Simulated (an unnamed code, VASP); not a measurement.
# Eu: VASP beside the unnamed code

Contents of INCAR:

```
  PREC = Accurate
  ENCUT = 520
  EDIFF = 1E-6
  ISMEAR = 0
  SIGMA = 0.05
  LREAL = False
  LASPH = True
  NELM = 150
  ALGO = Fast
  ISIF = 2
  LWAVE = False
  LCHARG = False
  ISPIN = 2
  MAGMOM = 7.7
  LORBIT = 11
  LMAXMIX = 6
  GGA = PE
  NBANDS = 18
```

KPOINTS

```
regular mesh
0
Gamma
  14 14 14
```

The input POSCAR:

```
Eu
1.0
   -2.2198751146      2.2198751146      2.2198751146
    2.2198751146     -2.2198751146      2.2198751146
    2.2198751146      2.2198751146     -2.2198751146
Eu
1
Direct
    0.0000000000      0.0000000000      0.0000000000
```

Input for the unnamed code:

```yaml
crystal:
  lattice:
    - [-2.2198751146, 2.2198751146, 2.2198751146]
    - [2.2198751146, -2.2198751146, 2.2198751146]
    - [2.2198751146, 2.2198751146, -2.2198751146]
  atoms:
    - { symbol: Eu, position: [0.0, 0.0, 0.0], spin: 7.7 }
basis:
  ecutwfc: 420
  ecutrho_ratio: 4
kpoints:
  mp_grid: { grid: [14, 14, 14] }
hamiltonian:
  xc: pbe
scf:
  occupations: { method: gaussian, width: 0.05 }
output:
  forces: true
  stress: true
  eigenvalues: true
  populations: true
magnetization:
  spin_polarized: true
```

Alike in both runs: task single point; functional PBE; k mesh 14 × 14 × 14; occupations gaussian, width 0.05 eV; collinear spin.

|  | VASP | unnamed code |
| --- | --- | --- |
| version | VASP 6.6.1 | unnamed code |
| potentials or method | VASP PAW PBE potentials, release 64 (Eu) | scalar-relativistic, plane waves, PAW |
| plane-wave cutoff (eV) | 520 | 420 |
| valence electrons in the cell | 17 | 17 |

The unnamed code gave:

- gap on the k mesh at the Fermi level (eV): none
- pressure (GPa): -0.5
- net moment per atom (μB): 7.25
- size of the moment on the site where the two differ most (μB): 7.02

Problem. Estimate VASP's values.

Solution. gap on the k mesh at the Fermi level (eV): none; pressure (GPa): -0.8; net moment per atom (μB): 7.25; size of the moment on the site where the two differ most (μB): 6.67.

Site moments also hang on the region over which each program counts them. A gap of «none» marks a metal or a gap that the smearing closes. The unnamed code's warnings: given moment on shells.

Spin-orbit coupling is off throughout.

Run times:

- unnamed code: 7.8 s of wall time on 2 threads of an Intel Xeon Platinum 8488C (Sapphire Rapids), started by `dft run input.yaml --threads 2 --pin off --max-ram 5120MiB --backend cpu --events-out ev --progress --plain --runs-dir out`.

Each run was timed once on a shared host, so it is rough. A run may also have computed things that aren't shown. The unnamed code was a development build. These times show the scale of the cost.
